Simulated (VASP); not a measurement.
# CsAgAs (P6_3/mmc) in VASP: single point with PBE

Aim: the single point of CsAgAs with PBE.

Everything below comes from runs of VASP 6.6.1. Logs are shortened: lines on timing, memory, paths and dates and some standing lists are left out, and cuts for length are marked.

### 1 The cell of the first run

The structure is hexagonal, space group P6_3/mmc (No. 194). Conventional cell: a = 4.459 Å, b = 4.459 Å, c = 11.731 Å, α = 90.00°, β = 90.00°, γ = 120.00°. Cs (site symmetry -3m) has 6 As at 3.90 Å and 6 Ag at 3.90 Å and 6 Cs at 4.46 Å within 5.1 Å. Within 3.4 Å of Ag (site symmetry -6m2) lie 3 As at 2.57 Å. As (site symmetry -6m2) has 3 Ag at 2.57 Å within 3.4 Å.

### 2 Single point, PBE

INCAR reads:

```
SYSTEM = CsAgAs
PREC = Accurate
ENCUT = 520
EDIFF = 1E-6
ISMEAR = 0
SIGMA = 0.1
LREAL = .FALSE.
LASPH = .TRUE.
NELM = 100
ALGO = Fast
ISIF = 2
LWAVE = .FALSE.
LCHARG = .TRUE.
GGA = PE
LELF = .TRUE.
LVHAR = .TRUE.
NBANDS = 34
```

KPOINTS reads:

```
Automatic mesh
0
G
  12 12 4
  0 0 0
```

POSCAR reads:

```
CsAgAs
1.0
    4.4592579713     -0.0000000028      0.0000000000
   -2.2296289832      3.8618306865      0.0000000000
    0.0000000000      0.0000000000     11.7312255271
Cs Ag As
2 2 2
Direct
    0.0000000000      0.0000000000      0.0000000000
    0.0000000000      0.0000000000      0.5000000000
    0.3333333333      0.6666666667      0.2500000000
    0.6666666667      0.3333333333      0.7500000000
    0.3333333333      0.6666666667      0.7500000000
    0.6666666667      0.3333333333      0.2500000000
```

Potentials or basis: VASP PAW PBE potentials, release 64 (Cs_sv, Ag, As).

Run with:

```sh
cat potpaw_PBE.64/Cs_sv/POTCAR potpaw_PBE.64/Ag/POTCAR potpaw_PBE.64/As/POTCAR > POTCAR
mpirun -np 1 vasp_std > vasp.out
```

OUTCAR:

```text
SYSTEM = CsAgAs
   PREC = Accurate
   ENCUT = 520
   EDIFF = 1E-6
   ISMEAR = 0
   LREAL = .FALSE.
   LASPH = .TRUE.
   NELM = 100
   ISIF = 2
   GGA = PE

 ion  position               nearest neighbor table
   1  0.000  0.000  0.000-
   2  0.000  0.000  0.500-
   3  0.333  0.667  0.250-   6 2.57   6 2.57   6 2.57
   4  0.667  0.333  0.750-   5 2.57   5 2.57   5 2.57
   5  0.333  0.667  0.750-   4 2.57   4 2.57   4 2.57
   6  0.667  0.333  0.250-   3 2.57   3 2.57   3 2.57

  LATTYP: Found a hexagonal cell.
 ALAT       =     4.4592579713
 C/A-ratio  =     2.6307573149

  Lattice vectors:

 A1 = (   4.4592579713,  -0.0000000028,   0.0000000000)
 A2 = (  -2.2296289832,   3.8618306865,   0.0000000000)
 A3 = (   0.0000000000,   0.0000000000,  11.7312255271)

Analysis of symmetry for initial positions (statically):
=====================================================================
 Subroutine PRICEL returns:
 Original cell was already a primitive cell.

 Routine SETGRP: Setting up the symmetry group for a
 hexagonal supercell.

 Subroutine GETGRP returns: Found 24 space group operations
 (whereof 12 operations were pure point group operations)
 out of a pool of 24 trial point group operations.

The static configuration has the point symmetry D_3d.
 The point group associated with its full space group is D_6h.

Analysis of symmetry for dynamics (positions and initial velocities):
=====================================================================
 Subroutine PRICEL returns:
 Original cell was already a primitive cell.

 Routine SETGRP: Setting up the symmetry group for a
 hexagonal supercell.

 Subroutine GETGRP returns: Found 24 space group operations
 (whereof 12 operations were pure point group operations)
 out of a pool of 24 trial point group operations.

The dynamic configuration has the point symmetry D_3d.
 The point group associated with its full space group is D_6h.

 Subroutine INISYM returns: Found 24 space group operations
 (whereof 12 operations are pure point group operations),
 and found     1 'primitive' translations

----------------------------------------------------------------------------------------

                                     Primitive cell

  volume of cell :     202.0223

  direct lattice vectors                    reciprocal lattice vectors
     4.459257971 -0.000000003  0.000000000     0.224252557  0.129472274  0.000000000
    -2.229628983  3.861830686  0.000000000     0.000000000  0.258944548  0.000000000
     0.000000000  0.000000000 11.731225527     0.000000000  0.000000000  0.085242586
[... 92 lines left out ...]
   EDIFF  = 0.1E-05   stopping-criterion for ELM
   LREAL  =      F    real-space projection
   EDIFFG = 0.1E-04   stopping-criterion for IOM
   NSW    =      0    number of steps for IOM
   IBRION =     -1    ionic relax: 0-MD 1-quasi-New 2-CG
   NFREE  =      0    steps in history (QN), initial steepest desc. (CG)
   ISIF   =      2    stress and relaxation
   ISYM   =      2    0-nonsym 1-usesym 2-fastsym
   POTIM  = 0.5000    time-step for ionic-motion
   TEBEG  =    0.0;   TEEND  =   0.0 temperature during run
   PSTRESS=    0.0 pullay stress
   NELECT =      50.0000    total number of electrons
   NUPDOWN=      -1.0000    fix difference up-down
   EMIN   =  10.00;   EMAX   =-10.00  energy-range for DOS
   EFERMI =   0.00;   METHOD = LEGACY
   ISMEAR =     0;   SIGMA  =   0.10  broadening in eV -4-tet -1-fermi 0-gaus
   EFERMI_NEDOS =   21; number of points for ismear=-14 and -15
   IALGO  =     68    algorithm
   IMIX   =      4    mixing-type and parameters
     AMIX     =   0.40;   BMIX     =  1.00
     AMIX_MAG =   1.60;   BMIX_MAG =  1.00
  volume/ion in A,a.u.               =      33.67       227.22
  Fermi-wavevector in a.u.,A,eV,Ry     =   1.027855  1.942364 14.374357  1.056485
  Thomas-Fermi vector in A             =   2.161821
   LORBIT       =      0    0 simple, 1 ext, 2 COOP (PROOUT), +10 PAW based schemes
   GGA     = PE    functional components
   LHFCALC =     F    Hartree Fock is set to
   AEXX    =    0.0000 exact exchange contribution
   IVDW    =     0    specifies the selected vdW correction
   LEPSILON=     F    determine dielectric tensor
   LRPA    =     F    only Hartree local field effects (RPA)
 non-spin polarized calculation
 RMM-DIIS sequential band-by-band and
 Gauss-broadening in eV      SIGMA  =   0.10
  energy-cutoff  :      520.00
  volume of cell :      202.02
 maximum number of plane-waves:      5480
 NGX is ok and might be reduce to    36
   NGX = 17   NGY = 17   NGZ = 43

 number of electron      50.0000006 magnetization

 Free energy of the ion-electron system (eV)
  ---------------------------------------------------
  ext. energy  EPLUGINS =         0.00000000
  ---------------------------------------------------
  free energy    TOTEN  =       -17.53975291 eV

  energy without entropy =      -17.50496016  energy(sigma->0) =      -17.52235653

 E-fermi :   2.5469     XC(G=0):  -8.6347

 val. band max:        2.5459096520   @ k =   0.2500   0.0833   0.0000
 cond. band min:       2.5520580082   @ k =   0.2500   0.0833   0.2500
 fundamental gap:      0.0061483562
 Fermi energy:         2.5469454767

 k-point     1 :       0.0000    0.0000    0.0000
  band No.  band energies     occupation
      1     -19.2569      2.00000
      2     -19.2547      2.00000
      3      -7.8578      2.00000
      4      -7.5731      2.00000
      5      -6.1116      2.00000
      6      -5.8561      2.00000
[... 877 lines left out ...]
     33       7.6492      0.00000
     34       8.3122      0.00000

 [... further k-points ...]
[... 5 lines left out ...]
  --------------------------------------------------------------------------------------
  -------------------------------------------------------------------------------------
  Total        0.1140848      0.1140848      0.0796761      0.0000000      0.0000000      0.0000000
  in kB        0.9047717      0.9047717      0.6318874      0.0000000      0.0000000      0.0000000
  external PRESSURE =       0.8138103 kB  Pullay stress =       0.0000000 kB

 VOLUME and BASIS-vectors are now :
 -----------------------------------------------------------------------------
  energy-cutoff  :      520.00
  volume of cell :      202.02
      direct lattice vectors                 reciprocal lattice vectors
     4.459257971 -0.000000003  0.000000000     0.224252557  0.129472274  0.000000000
    -2.229628983  3.861830686  0.000000000     0.000000000  0.258944548  0.000000000
     0.000000000  0.000000000 11.731225527     0.000000000  0.000000000  0.085242586

 POSITION                                       TOTAL-FORCE (eV/Angst)
 -----------------------------------------------------------------------------------
      0.00000      0.00000      0.00000        -0.000000     -0.000000     -0.000000
      0.00000      0.00000      5.86561        -0.000000     -0.000000     -0.000000
      0.00000      2.57455      2.93281         0.000000      0.000000     -0.000000
      2.22963      1.28728      8.79842        -0.000000     -0.000000      0.000000
      0.00000      2.57455      8.79842         0.000000      0.000000     -0.000000
      2.22963      1.28728      2.93281         0.000000     -0.000000     -0.000000
 -----------------------------------------------------------------------------------
    total drift:                               -0.000000      0.000000      0.000000

  FREE ENERGIE OF THE ION-ELECTRON SYSTEM (eV)
  ---------------------------------------------------
  free  energy   TOTEN  =       -17.5397529086 eV

  energy  without entropy=      -17.5049601552  energy(sigma->0) =      -17.52235653
```

Run time: 3.7 min. Hardware: 1 thread of Intel Xeon 6975P-C (Granite Rapids), shared host; peak memory 0.58 GiB.

Results:

- Free energy: -17.5398 eV
- Pressure: 0.1 GPa
- Band gap on the k mesh: zero (bands 25 and 26 overlap by 1.71 eV)

Levels at points of the mesh, in eV from the Fermi level:
| k point | band 21 | band 22 | band 23 | band 24 | band 25 | band 26 | band 27 | band 28 | band 29 | band 30 |
| --- | --- | --- | --- | --- | --- | --- | --- | --- | --- | --- |
| (0.00, 0.00, 0.00) | -1.82 | -0.68 | 1.29 | 1.30 | 1.30 | 1.43 | 1.43 | 2.34 | 2.49 | 3.05 |
| (0.50, 0.00, 0.00) | -2.96 | -2.54 | -0.53 | -0.44 | -0.31 | 0.16 | 1.67 | 2.43 | 3.45 | 3.89 |
| (0.00, 0.00, 0.50) | -1.33 | -1.33 | 1.36 | 1.36 | 1.36 | 1.36 | 1.96 | 1.96 | 2.68 | 2.68 |
| (0.50, 0.00, 0.50) | -2.77 | -2.77 | -0.43 | -0.43 | -0.17 | -0.17 | 2.16 | 2.16 | 3.41 | 3.41 |

Caveat: spin-orbit coupling is left out, which moves the levels of the heavy elements.
